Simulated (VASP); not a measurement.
A run of VASP 6.6.1:

File INCAR:

```
PREC     = Accurate       # precision mode
ENCUT    = 600            # plane-wave cutoff, eV
EDIFF    = 1E-6           # SCF threshold, eV
ISMEAR   = -1             # smearing method
SIGMA    = 0.05           # smearing width, eV
LREAL    = F              # projectors in reciprocal space
LASPH    = T              # aspherical terms in the spheres
NELM     = 200            # most SCF steps
ALGO     = Normal         # electronic algorithm
ISIF     = 2              # what is computed and relaxed
LWAVE    = F              # write WAVECAR
LCHARG   = T              # write CHGCAR
ISPIN    = 2              # spin polarisation
MAGMOM   = 0 0 0 3.5      # initial moments
LORBIT   = 11             # projections on sites
LMAXMIX  = 4              # l up to which the mixer works
GGA      = PS             # functional
LELF     = T              # ELF
LVHAR    = T            
NBANDS   = 38             # bands
GGA_COMPAT= F
```

KPOINTS

```
regular mesh
0
Gamma
  10 10 10
```

The input POSCAR:

```
CoGe3
1.0
    3.9257872121      0.0000000000      0.0000000000
    0.0000000000      3.9257872121      0.0000000000
    0.0000000000      0.0000000000      3.9257872121
Ge Co
3 1
Direct
    0.0000000000      0.5000000000      0.5000000000
    0.5000000000      0.0000000000      0.5000000000
    0.5000000000      0.5000000000      0.0000000000
    0.0000000000      0.0000000000      0.0000000000
```

Potentials or basis: VASP PAW PBE potentials, release 64 (Ge_d, Co).

Run with:

```console
$ cat potpaw_PBE.64/Ge_d/POTCAR potpaw_PBE.64/Co/POTCAR > POTCAR
$ mpirun -np 1 vasp_std > vasp.out
```

Hardware: 1 thread of Oxide Virtual Turin-like Processor, on a shared host.

How long does it take, and how much memory?

Wall time 6.8 min on 1 thread of Oxide Virtual Turin-like Processor (shared host), peak memory 0.33 GiB. Counts: scf iterations 19, k points 56.
